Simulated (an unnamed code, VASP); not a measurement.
# ScF6 in VASP and in the unnamed code

```xyz
7
Lattice="-2.9191 2.9191 2.9191 2.9191 -2.9191 2.9191 2.9191 2.9191 -2.9191" Properties=species:S:1:pos:R:3 pbc="T T T"
Sc    0.0000    0.0000    0.0000
F     1.4562    0.0000    2.9191
F     1.4629    2.9191    0.0000
F     2.9191    1.4562    0.0000
F     0.0000    1.4629    2.9191
F     0.0000    2.9191    1.4562
F     2.9191    0.0000    1.4629
```

Alike in both runs: functional PBE; k mesh 4 × 4 × 4; occupations gaussian, width 0.2 eV; no spin polarisation.

The unnamed code relaxed the structure, and its values are those at the end. VASP's run is a single point on that final structure, the one shown.

```csv
,VASP,unnamed code
version,VASP 6.6.1,unnamed code
potentials or method,"VASP PAW PBE potentials, release 64 (Sc_sv, F)","scalar-relativistic, plane waves, PAW"
plane-wave cutoff (eV),600,420
valence electrons in the cell,53,53
```

|  | VASP | unnamed code | unnamed code less VASP |
| --- | --- | --- | --- |
| gap on the k mesh at the Fermi level (eV) | none | none | - |
| pressure (GPa) | 0.0 | 0.4 | +0.38 |

A gap of «none» marks a metal or a gap that the smearing closes. The functional is the same, so the differences come from potentials, cutoffs and numerics.

The k mesh is coarse, so the values compare programs but aren't converged.

Run times:

|  | VASP | unnamed code |
| --- | --- | --- |
| wall time | not given | 3.6 s |
| run on | 1 core | 1 thread |
| processor | Intel Xeon 8259CL | AMD EPYC 9R45 (Zen 5) |
| launch command | `mpirun -np 1 vasp_std > vasp.out` | `dft run input.yaml --threads 1 --pin off --max-ram 2560MiB --backend cpu --events-out ev --progress --plain --runs-dir out` |

Each time is that of a single run on a host shared with other jobs, which can slow it. The unnamed code's time covers its whole relaxation, of 5 steps. The unnamed code was a development build. These times show the scale of the cost.
